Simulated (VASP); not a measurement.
# Mo (Im-3m) in VASP: notebook

The runs below take Mo through single point, with r2SCAN+rVV10.

All numbers are computed with VASP 6.6.1; they aren't measurements. Logs are shortened: lines on timing, memory, paths and dates and some standing lists are left out, and cuts for length are marked.

## Step 1: The cell of the first run

Symmetry: Im-3m, No. 229, cubic system. Conventional cell: a = 3.205 Å, b = 3.205 Å, c = 3.205 Å, α = 90.00°, β = 90.00°, γ = 90.00°. Mo (site symmetry m-3m) has 14 Mo at 2.78 to 3.20 Å within 3.7 Å.

## Step 2: Single point, r2SCAN+rVV10 (16.46 Å³/atom)

The input, POSCAR:

```
Mo
1.0
   -1.6024427231      1.6024427231      1.6024427231
    1.6024427231     -1.6024427231      1.6024427231
    1.6024427231      1.6024427231     -1.6024427231
Mo
1
Direct
    0.0000000000      0.0000000000      0.0000000000
```

The input, INCAR.step1:

```
SYSTEM = Mo
  PREC = Accurate
  ENCUT = 550
  ISMEAR = 0
  SIGMA = 0.1
  LREAL = .False.
  LASPH = .True.
  NELM = 120
  NBANDS = 13
  GGA = PE
  ALGO = Normal
  EDIFF = 1E-5
  LWAVE = .True.
  LCHARG = .False.
  GGA_COMPAT = .False.
```

The input, INCAR.step2:

```
SYSTEM = Mo
  PREC = Accurate
  ENCUT = 550
  EDIFF = 1E-6
  ISMEAR = 0
  SIGMA = 0.1
  LREAL = .False.
  LASPH = .True.
  NELM = 120
  ALGO = Normal
  ISIF = 2
  LWAVE = .False.
  LCHARG = .False.
  METAGGA = R2SCAN
  LMIXTAU = .True.
  LUSE_VDW = .True.
  IVDW_NL = 2
  BPARAM = 11.95
  CPARAM = 0.0093
  NBANDS = 13
  ISTART = 1
  GGA_COMPAT = .False.
```

The input, KPOINTS:

```
Automatic mesh
0
Gamma
  18 18 18
  0 0 0
```

Potentials or basis: VASP PAW PBE potentials, release 64 (Mo_sv).

Run with:

```
cat potpaw_PBE.64/Mo_sv/POTCAR > POTCAR
cp INCAR.step1 INCAR
mpirun -np 1 vasp_std > vasp.out
cp INCAR.step2 INCAR
mpirun -np 1 vasp_std > vasp.out
```

OUTCAR:

```text
SYSTEM = Mo
   PREC = Accurate
   ENCUT = 550
   EDIFF = 1E-6
   ISMEAR = 0
   LREAL = .False.
   LASPH = .True.
   NELM = 120
   ISIF = 2
   METAGGA = R2SCAN
   IVDW_NL = 2
   BPARAM = 11.95
   ISTART = 1

 ion  position               nearest neighbor table
   1  0.000  0.000  0.000-

  LATTYP: Found a body centered cubic cell.
 ALAT       =     3.2048854462

  Lattice vectors:

 A1 = (  -1.6024427231,   1.6024427231,   1.6024427231)
 A2 = (   1.6024427231,  -1.6024427231,   1.6024427231)
 A3 = (   1.6024427231,   1.6024427231,  -1.6024427231)

Analysis of symmetry for initial positions (statically):
=====================================================================
 Subroutine PRICEL returns:
 Original cell was already a primitive cell.

 Routine SETGRP: Setting up the symmetry group for a
 body centered cubic supercell.

 Subroutine GETGRP returns: Found 48 space group operations
 (whereof 48 operations were pure point group operations)
 out of a pool of 48 trial point group operations.

The static configuration has the point symmetry O_h .

Analysis of symmetry for dynamics (positions and initial velocities):
=====================================================================
 Subroutine PRICEL returns:
 Original cell was already a primitive cell.

 Routine SETGRP: Setting up the symmetry group for a
 body centered cubic supercell.

 Subroutine GETGRP returns: Found 48 space group operations
 (whereof 48 operations were pure point group operations)
 out of a pool of 48 trial point group operations.

The dynamic configuration has the point symmetry O_h .

 Subroutine INISYM returns: Found 48 space group operations
 (whereof 48 operations are pure point group operations),
 and found     1 'primitive' translations

----------------------------------------------------------------------------------------

                                     Primitive cell

  volume of cell :      16.4592

  direct lattice vectors                    reciprocal lattice vectors
    -1.602442723  1.602442723  1.602442723     0.000000000  0.312023633  0.312023633
     1.602442723 -1.602442723  1.602442723     0.312023633  0.000000000  0.312023633
     1.602442723  1.602442723 -1.602442723     0.312023633  0.312023633  0.000000000

  length of vectors
     2.775512213  2.775512213  2.775512213     0.441268053  0.441268053  0.441268053

  position of ions in fractional coordinates (direct lattice)
     0.000000000  0.000000000  0.000000000

  ion indices of the primitive-cell ions
   primitive index   ion index
                 1           1

----------------------------------------------------------------------------------------

 KPOINTS: Automatic mesh

Automatic generation of k-mesh.
 Grid dimensions read from file:
 generate k-points for:   18   18   18

 Generating k-lattice:

  Cartesian coordinates                     Fractional coordinates (reciprocal lattice)
     0.000000000  0.017334646  0.017334646     0.055555556  0.000000000  0.000000000
     0.017334646  0.000000000  0.017334646     0.000000000  0.055555556  0.000000000
     0.017334646  0.017334646  0.000000000     0.000000000  0.000000000  0.055555556

  Length of vectors
     0.024514892  0.024514892  0.024514892

  Shift w.r.t. Gamma in fractional coordinates (k-lattice)
     0.000000000  0.000000000  0.000000000

 Subroutine IBZKPT returns following result:
 ===========================================

 Found    195 irreducible k-points:

 Following reciprocal coordinates:
            Coordinates               Weight
  0.000000  0.000000  0.000000      1.000000
  0.055556  0.000000  0.000000     12.000000
  0.111111  0.000000  0.000000     12.000000
  0.166667  0.000000  0.000000     12.000000
  0.222222  0.000000  0.000000     12.000000
  0.277778  0.000000  0.000000     12.000000
[... 16 lines left out ...]
  0.333333  0.111111  0.000000     48.000000
  0.388889  0.111111  0.000000     48.000000
 [... further k-points ...]
   k-points           NKPTS =    195   k-points in BZ     NKDIM =    195   number of bands    NBANDS=     13
   number of dos      NEDOS =    301   number of ions     NIONS =      1
   total plane-waves  NPLWV =  13824
   dimension x,y,z NGX =    24 NGY =   24 NGZ =   24
   dimension x,y,z NGXF=    48 NGYF=   48 NGZF=   48
   ions per type =               1
   NGX,Y,Z   is equivalent  to a cutoff of  14.38, 14.38, 14.38 a.u.
   NGXF,Y,Z  is equivalent  to a cutoff of  28.75, 28.75, 28.75 a.u.
 SYSTEM =  Mo
   PREC   = accura    normal or accurate (medium, high low for compatibility)
   ISTART =      1    job   : 0-new  1-cont  2-samecut
   ICHARG =      0    charge: 1-file 2-atom 10-const
   ISPIN  =      1    spin polarized calculation?
   LNONCOLLINEAR =      F non collinear calculations
   LSORBIT =      F    spin-orbit coupling
   LASPH  =      T    aspherical Exc in radial PAW
   ENCUT  =  550.0 eV  40.42 Ry    6.36 a.u.   5.31  5.31  5.31*2*pi/ulx,y,z
   NELM   =    120;   NELMIN=  2; NELMDL=  0     # of ELM steps
   EDIFF  = 0.1E-05   stopping-criterion for ELM
   LREAL  =      F    real-space projection
   EDIFFG = 0.1E-04   stopping-criterion for IOM
   NSW    =      0    number of steps for IOM
   IBRION =     -1    ionic relax: 0-MD 1-quasi-New 2-CG
   NFREE  =      0    steps in history (QN), initial steepest desc. (CG)
   ISIF   =      2    stress and relaxation
   ISYM   =      2    0-nonsym 1-usesym 2-fastsym
   POTIM  = 0.5000    time-step for ionic-motion
   TEBEG  =    0.0;   TEEND  =   0.0 temperature during run
   PSTRESS=    0.0 pullay stress
   NELECT =      14.0000    total number of electrons
   NUPDOWN=      -1.0000    fix difference up-down
   EMIN   =  10.00;   EMAX   =-10.00  energy-range for DOS
   EFERMI =   0.00;   METHOD = LEGACY
   ISMEAR =     0;   SIGMA  =   0.10  broadening in eV -4-tet -1-fermi 0-gaus
   EFERMI_NEDOS =   21; number of points for ismear=-14 and -15
   IALGO  =     38    algorithm
   IMIX   =      4    mixing-type and parameters
     AMIX     =   0.40;   BMIX     =  1.00
     AMIX_MAG =   1.60;   BMIX_MAG =  1.00
  volume/ion in A,a.u.               =      16.46       111.07
  Fermi-wavevector in a.u.,A,eV,Ry     =   1.551130  2.931212 32.735696  2.406006
  Thomas-Fermi vector in A             =   2.655694
   LORBIT       =      0    0 simple, 1 ext, 2 COOP (PROOUT), +10 PAW based schemes
   METAGGA = R2SCAN    functional components
   LHFCALC =     F    Hartree Fock is set to
   AEXX    =    0.0000 exact exchange contribution
   IVDW_NL    =     2    kernel type
   BPARAM     =11.9500
   IVDW    =     0    specifies the selected vdW correction
   LEPSILON=     F    determine dielectric tensor
   LRPA    =     F    only Hartree local field effects (RPA)
 non-spin polarized calculation
 Gauss-broadening in eV      SIGMA  =   0.10
  energy-cutoff  :      550.00
  volume of cell :       16.46
 maximum number of plane-waves:       496
 NGX is ok and might be reduce to    24

 number of electron      13.9999999 magnetization

 Free energy of the ion-electron system (eV)
  ---------------------------------------------------
  ext. energy  EPLUGINS =         0.00000000
  ---------------------------------------------------
  free energy    TOTEN  =       -25.81756081 eV

  energy without entropy =      -25.81476807  energy(sigma->0) =      -25.81616444

 E-fermi :  11.7218     XC(G=0): -14.3340

 val. band max:       11.6835836032   @ k =  -0.3333   0.3333   0.2222
 cond. band min:      11.7309603067   @ k =  -0.3889   0.4444   0.2778
 fundamental gap:      0.0473767035
 Fermi energy:        11.7217952335

 k-point     1 :       0.0000    0.0000    0.0000
  band No.  band energies     occupation
      1     -51.4893      2.00000
      2     -24.0770      2.00000
      3     -24.0770      2.00000
      4     -24.0770      2.00000
      5       4.2166      2.00000
      6      10.3973      2.00000
      7      10.3973      2.00000
      8      10.3973      2.00000
      9      13.5491      0.00000
     10      13.5491      0.00000
     11      27.1232      0.00000
     12      27.1232      0.00000
     13      27.1232      0.00000

 k-point     2 :       0.0556    0.0000    0.0000
  band No.  band energies     occupation
      1     -51.4823      2.00000
      2     -24.1183      2.00000
      3     -24.0898      2.00000
      4     -24.0773      2.00000
      5       4.3530      2.00000
      6      10.3212      2.00000
      7      10.3844      2.00000
      8      10.5224      2.00000
      9      13.4363      0.00000
     10      13.5503      0.00000
     11      27.2208      0.00000
     12      27.3509      0.00000
     13      27.3687      0.00000

 k-point     3 :       0.1111    0.0000    0.0000
  band No.  band energies     occupation
      1     -51.4619      2.00000
      2     -24.2360      2.00000
      3     -24.1264      2.00000
      4     -24.0780      2.00000
      5       4.7440      2.00000
      6      10.1094      2.00000
      7      10.3295      2.00000
      8      10.8929      2.00000
      9      13.1834      0.00000
     10      13.5592      0.00000
     11      27.4473      0.00000
     12      27.9634      0.00000
     13      28.0146      0.00000
[... 305 lines left out ...]
 k-point    23 :       0.3333    0.1111    0.0000
  band No.  band energies     occupation
      1     -51.2707      2.00000
      2     -25.1903      2.00000
      3     -24.4787      2.00000
      4     -24.1396      2.00000
      5       6.9456      2.00000
      6       8.6573      2.00000
      7      10.9834      2.00000
      8      13.2387      0.00000
      9      14.2540      0.00000
     10      16.0936      0.00000
     11      24.4050      0.00000
     12      25.4388      0.00000
     13      29.7960      0.00000

 k-point    24 :       0.3889    0.1111    0.0000
  band No.  band energies     occupation
      1     -51.2509      2.00000
      2     -25.2795      2.00000
      3     -24.5215      2.00000
      4     -24.1412      2.00000
      5       6.8349      2.00000
      6       8.5292      2.00000
      7      11.6146      1.87052
      8      13.3651      0.00000
      9      14.4616      0.00000
     10      16.9408      0.00000
     11      23.3207      0.00000
     12      24.8501      0.00000
     13      28.8930      0.00000

 [... further k-points ...]

------------------------ aborting loop because EDIFF is reached ----------------------------------------

  FORCE on cell =-STRESS in cart. coord.  units (eV):
  Direction    XX          YY          ZZ          XY          YZ          ZX
  --------------------------------------------------------------------------------------
  -------------------------------------------------------------------------------------
  Total       -1.3497157     -1.3497157     -1.3497157     -0.0000000     -0.0000000      0.0000000
  in kB     -131.3848699   -131.3848699   -131.3848699     -0.0000000     -0.0000000      0.0000000
  external PRESSURE =    -131.3848699 kB  Pullay stress =       0.0000000 kB

 VOLUME and BASIS-vectors are now :
 -----------------------------------------------------------------------------
  energy-cutoff  :      550.00
  volume of cell :       16.46
      direct lattice vectors                 reciprocal lattice vectors
    -1.602442723  1.602442723  1.602442723     0.000000000  0.312023633  0.312023633
     1.602442723 -1.602442723  1.602442723     0.312023633  0.000000000  0.312023633
     1.602442723  1.602442723 -1.602442723     0.312023633  0.312023633  0.000000000

 POSITION                                       TOTAL-FORCE (eV/Angst)
 -----------------------------------------------------------------------------------
      0.00000      0.00000      0.00000         0.000000      0.000000      0.000000
 -----------------------------------------------------------------------------------
    total drift:                                0.000000      0.000000     -0.000000

  FREE ENERGIE OF THE ION-ELECTRON SYSTEM (eV)
  ---------------------------------------------------
  free  energy   TOTEN  =       -25.8175608128 eV

  energy  without entropy=      -25.8147680718  energy(sigma->0) =      -25.81616444
```

It took 2.8 min on 1 thread of Intel Xeon 8481C, shared host; peak memory 0.24 GiB.

Results:

```yaml
Free_energy: -25.8176 eV
Pressure: -13.1 GPa
Band_gap_on_the_k_mesh: zero (bands 7 and 8 overlap by 5.18 eV)
```

Levels at points of the mesh, in eV from the Fermi level:
```tsv
k point	band 3	band 4	band 5	band 6	band 7	band 8	band 9	band 10	band 11	band 12
(0.00, 0.00, 0.00)	-35.80	-35.80	-7.51	-1.32	-1.32	-1.32	1.83	1.83	15.40	15.40
(0.50, 0.00, 0.00)	-36.21	-35.81	-5.29	-3.34	1.37	1.77	2.44	4.58	11.44	12.39
(0.50, 0.50, 0.50)	-36.69	-36.69	-5.24	-5.24	3.86	3.86	3.86	9.05	9.05	9.05
```

Caveat: the cell stands under tension; the PAW data sets were made with another functional, which shifts forces and pressure a little.

[end of part 1 of 2]

The gap in the log of VASP goes by the Fermi energy; the results here count the filled bands.